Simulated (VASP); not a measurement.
# CaO (P1) in VASP: notebook, part 2 of 2

VASP 6.6.1. The steps go on from the part before.

**4. Single point, HF**

POSCAR

```
CaO
1.0
    0.0000000000      2.3208250000      2.3208250000
    2.3208250000      0.0000000000      2.3208250000
    2.3208250000      2.3208250000      0.0000000000
Ca O
1 1
Direct
    0.0000000000      0.0000000000      0.0000000000
    0.5250000000      0.5000000000      0.4850000000
```

INCAR.step1

```
  ALGO = Normal
  EDIFF = 1E-5
  ENCUT = 520
  GGA = PE
  GGA_COMPAT = False
  ISIF = 2
  ISMEAR = 0
  LASPH = True
  LREAL = False
  LWAVE = True
  NBANDS = 15
  NELM = 120
  PREC = Accurate
  SIGMA = 0.01
```

INCAR.step2

```
  AEXX = 1.0
  AGGAC = 0.0
  ALDAC = 0.0
  ALGO = Normal
  EDIFF = 1E-6
  ENCUT = 520
  GGA = PE
  GGA_COMPAT = False
  ISIF = 2
  ISMEAR = 0
  ISTART = 1
  LASPH = True
  LCHARG = True
  LELF = True
  LHFCALC = True
  LREAL = False
  LVHAR = True
  LWAVE = False
  NBANDS = 15
  NELM = 120
  PREC = Accurate
  PRECFOCK = Normal
  SIGMA = 0.01
```

KPOINTS

```
k-points
0
Gamma
  3 3 3
```

Potentials or basis: VASP PAW PBE potentials, release 64 (Ca_sv, O).

Run with:

```console
cat potpaw_PBE.64/Ca_sv/POTCAR potpaw_PBE.64/O/POTCAR > POTCAR
cp INCAR.step1 INCAR
mpirun -np 1 vasp_std > vasp.out
cp INCAR.step2 INCAR
mpirun -np 1 vasp_std > vasp.out
```

OUTCAR:

```text
AEXX = 1.0
   EDIFF = 1E-6
   ENCUT = 520
   GGA = PE
   ISIF = 2
   ISMEAR = 0
   ISTART = 1
   LASPH = True
   LHFCALC = True
   LREAL = False
   NELM = 120
   PREC = Accurate
   PRECFOCK = Normal

 ion  position               nearest neighbor table
   1  0.000  0.000  0.000-   2 2.26   2 2.29   2 2.30   2 2.35   2 2.36   2 2.38
   2  0.525  0.500  0.485-   1 2.26   1 2.29   1 2.30   1 2.35   1 2.36   1 2.38

  LATTYP: Found a face centered cubic cell.
 ALAT       =     4.6416500000

  Lattice vectors:

 A1 = (   0.0000000000,   2.3208250000,   2.3208250000)
 A2 = (   2.3208250000,   0.0000000000,   2.3208250000)
 A3 = (   2.3208250000,   2.3208250000,   0.0000000000)

Analysis of symmetry for initial positions (statically):
=====================================================================
 Subroutine PRICEL returns:
 Original cell was already a primitive cell.

 Routine SETGRP: Setting up the symmetry group for a
 face centered cubic supercell.

 Subroutine GETGRP returns: Found  1 space group operations
 (whereof  1 operations were pure point group operations)
 out of a pool of 48 trial point group operations.

The static configuration has the point symmetry C_1 .

Analysis of symmetry for dynamics (positions and initial velocities):
=====================================================================
 Subroutine PRICEL returns:
 Original cell was already a primitive cell.

 Routine SETGRP: Setting up the symmetry group for a
 face centered cubic supercell.

 Subroutine GETGRP returns: Found  1 space group operations
 (whereof  1 operations were pure point group operations)
 out of a pool of 48 trial point group operations.

The dynamic configuration has the point symmetry C_1 .

 Subroutine INISYM returns: Found  1 space group operations
 (whereof  1 operations are pure point group operations),
 and found     1 'primitive' translations

----------------------------------------------------------------------------------------

                                     Primitive cell

  volume of cell :      25.0010

  direct lattice vectors                    reciprocal lattice vectors
     0.000000000  2.320825000  2.320825000    -0.215440630  0.215440630  0.215440630
     2.320825000  0.000000000  2.320825000     0.215440630 -0.215440630  0.215440630
     2.320825000  2.320825000  0.000000000     0.215440630  0.215440630 -0.215440630

  length of vectors
     3.282142191  3.282142191  3.282142191     0.373154117  0.373154117  0.373154117

  position of ions in fractional coordinates (direct lattice)
     0.000000000  0.000000000  0.000000000
     0.525000000  0.500000000  0.485000000

  ion indices of the primitive-cell ions
   primitive index   ion index
                 1           1
                 2           2

----------------------------------------------------------------------------------------

 KPOINTS: k-points

[... 40 lines left out ...]
   total plane-waves  NPLWV =  13824
   dimension x,y,z NGX =    24 NGY =   24 NGZ =   24
   dimension x,y,z NGXF=    48 NGYF=   48 NGZF=   48
   ions per type =               1   1
   NGX,Y,Z   is equivalent  to a cutoff of  12.16, 12.16, 12.16 a.u.
   NGXF,Y,Z  is equivalent  to a cutoff of  24.31, 24.31, 24.31 a.u.
 SYSTEM =  unknown system
   PREC   = accura    normal or accurate (medium, high low for compatibility)
   ISTART =      1    job   : 0-new  1-cont  2-samecut
   ICHARG =      0    charge: 1-file 2-atom 10-const
   ISPIN  =      1    spin polarized calculation?
   LNONCOLLINEAR =      F non collinear calculations
   LSORBIT =      F    spin-orbit coupling
   LASPH  =      T    aspherical Exc in radial PAW
   ENCUT  =  520.0 eV  38.22 Ry    6.18 a.u.   6.10  6.10  6.10*2*pi/ulx,y,z
   NELM   =    120;   NELMIN=  2; NELMDL=  0     # of ELM steps
   EDIFF  = 0.1E-05   stopping-criterion for ELM
   LREAL  =      F    real-space projection
   EDIFFG = 0.1E-04   stopping-criterion for IOM
   NSW    =      0    number of steps for IOM
   IBRION =     -1    ionic relax: 0-MD 1-quasi-New 2-CG
   NFREE  =      0    steps in history (QN), initial steepest desc. (CG)
   ISIF   =      2    stress and relaxation
   ISYM   =      3    0-nonsym 1-usesym 2-fastsym
   POTIM  = 0.5000    time-step for ionic-motion
   TEBEG  =    0.0;   TEEND  =   0.0 temperature during run
   PSTRESS=    0.0 pullay stress
   NELECT =      16.0000    total number of electrons
   NUPDOWN=      -1.0000    fix difference up-down
   EMIN   =  10.00;   EMAX   =-10.00  energy-range for DOS
   EFERMI =   0.00;   METHOD = LEGACY
   ISMEAR =     0;   SIGMA  =   0.01  broadening in eV -4-tet -1-fermi 0-gaus
   EFERMI_NEDOS =   21; number of points for ismear=-14 and -15
   IALGO  =     38    algorithm
   IMIX   =      1    mixing-type and parameters
     AMIX     =   0.40;   BMIX     =  1.00
     AMIX_MAG =   1.60;   BMIX_MAG =  1.00
  volume/ion in A,a.u.               =      12.50        84.36
  Fermi-wavevector in a.u.,A,eV,Ry     =   1.410790  2.666007 27.080070  1.990329
  Thomas-Fermi vector in A             =   2.532708
   LORBIT       =      0    0 simple, 1 ext, 2 COOP (PROOUT), +10 PAW based schemes
   GGA     = PE    functional components
   LHFCALC =     T    Hartree Fock is set to
   PRECFOCK=normal    Normal, Fast or Accurate (Low or Medium for compatibility)
   ENCUT4O =  -1.0   cutoff for four orbital integrals eV
   NKREDX  =     1    reduce k-point grid by
   NKREDY  =     1    reduce k-point grid by
   NKREDZ  =     1    reduce k-point grid by
   AEXX    =    1.0000 exact exchange contribution
   HFSCREEN=    0.0000 screening length (either q_TF or 0.3 A-1)
   HFSCREENC=   0.0000 screening length for correlation (either q_TF or 0.3 A-1)
   ENCUTFOCK=  -1.0 apply spherical cutoff to Coloumb kernel
   IVDW    =     0    specifies the selected vdW correction
   LEPSILON=     F    determine dielectric tensor
   LRPA    =     F    only Hartree local field effects (RPA)
 non-spin polarized calculation
 Gauss-broadening in eV      SIGMA  =   0.01
  energy-cutoff  :      520.00
  volume of cell :       25.00
 maximum number of plane-waves:       680
  NGX = 20; NGY = 20; NGZ = 20

 number of electron      16.0000000 magnetization

 Free energy of the ion-electron system (eV)
  ---------------------------------------------------
  ext. energy  EPLUGINS =         0.00000000
  ---------------------------------------------------
  free energy    TOTEN  =       -21.91792505 eV

  energy without entropy =      -21.91792505  energy(sigma->0) =      -21.91792505

 E-fermi :  -2.0925     XC(G=0):   0.0000

 val. band max:       -2.1613294472   @ k =   0.0000   0.0000   0.0000
 cond. band min:      12.8439018157   @ k =   0.3333   0.3333   0.0000
 fundamental gap:     15.0052312629
 Fermi energy:        -2.0924740570

 k-point     1 :       0.0000    0.0000    0.0000
  band No.  band energies     occupation
      1     -48.7284      2.00000
      2     -23.7539      2.00000
      3     -23.5426      2.00000
      4     -23.5408      2.00000
      5     -23.3753      2.00000
      6      -2.1655      2.00000
      7      -2.1626      2.00000
      8      -2.1613      2.00000
      9      13.9021      0.00000
     10      16.1095      0.00000
     11      16.1292      0.00000
     12      16.1517      0.00000
     13      18.4797      0.00000
     14      18.5002      0.00000
[... 221 lines left out ...]
      2     -25.6381      2.00000
      3     -24.2686      2.00000
      4     -23.7336      2.00000
      5     -21.4145      2.00000
      6      -4.3406      2.00000
      7      -3.4267      2.00000
      8      -3.4055      2.00000
      9      15.4547      0.00000
     10      17.5548      0.00000
     11      20.1502      0.00000
     12      20.1764      0.00000
     13      22.5397      0.00000
     14      25.1039      0.00000
     15      25.9492      0.00000

------------------------ aborting loop because EDIFF is reached ----------------------------------------

  FORCE on cell =-STRESS in cart. coord.  units (eV):
  Direction    XX          YY          ZZ          XY          YZ          ZX
  --------------------------------------------------------------------------------------
  -------------------------------------------------------------------------------------
  Total        3.3437770      3.3123700      3.4444488      0.0096532     -0.0162512      0.0243916
  in kB      214.2844764    212.2717736    220.7359821      0.6186240     -1.0414522      1.5631276
  external PRESSURE =     215.7640774 kB  Pullay stress =       0.0000000 kB

 VOLUME and BASIS-vectors are now :
 -----------------------------------------------------------------------------
  energy-cutoff  :      520.00
  volume of cell :       25.00
      direct lattice vectors                 reciprocal lattice vectors
     0.000000000  2.320825000  2.320825000    -0.215440630  0.215440630  0.215440630
     2.320825000  0.000000000  2.320825000     0.215440630 -0.215440630  0.215440630
     2.320825000  2.320825000  0.000000000     0.215440630  0.215440630 -0.215440630

 POSITION                                       TOTAL-FORCE (eV/Angst)
 -----------------------------------------------------------------------------------
      0.00000      0.00000      0.00000        -0.236059      0.156602      0.399583
      2.28601      2.34403      2.37885         0.236059     -0.156602     -0.399583
 -----------------------------------------------------------------------------------
    total drift:                               -0.000007      0.000012      0.000048

  FREE ENERGIE OF THE ION-ELECTRON SYSTEM (eV)
  ---------------------------------------------------
  free  energy   TOTEN  =       -21.9179250473 eV

  energy  without entropy=      -21.9179250473  energy(sigma->0) =      -21.91792505
```

Run time: 2.7 min. Hardware: 1 thread of Intel Xeon Platinum 8559C (Emerald Rapids), shared host; peak memory 0.15 GiB.

What came out:

* Free energy: -21.9179 eV
* Pressure: 21.6 GPa
* Largest force: 0.490 eV/Å
* Band gap on the k mesh: 15.01 eV (least direct gap 15.42 eV)

Forces on the atoms (eV/Å):
```
Ca  -0.236  0.157  0.400
O    0.236 -0.157 -0.400
```

Levels at points of the mesh, in eV from the valence-band top:
```csv
k point,band 6,band 7,band 8,band 9,band 10,band 11
"(0.00, 0.00, 0.00)",0.00,0.00,0.00,16.06,18.27,18.29
```

Caveat: the k points lie up to 0.78 Å⁻¹ apart; the PAW data sets were made with another functional, which shifts forces and pressure a little.
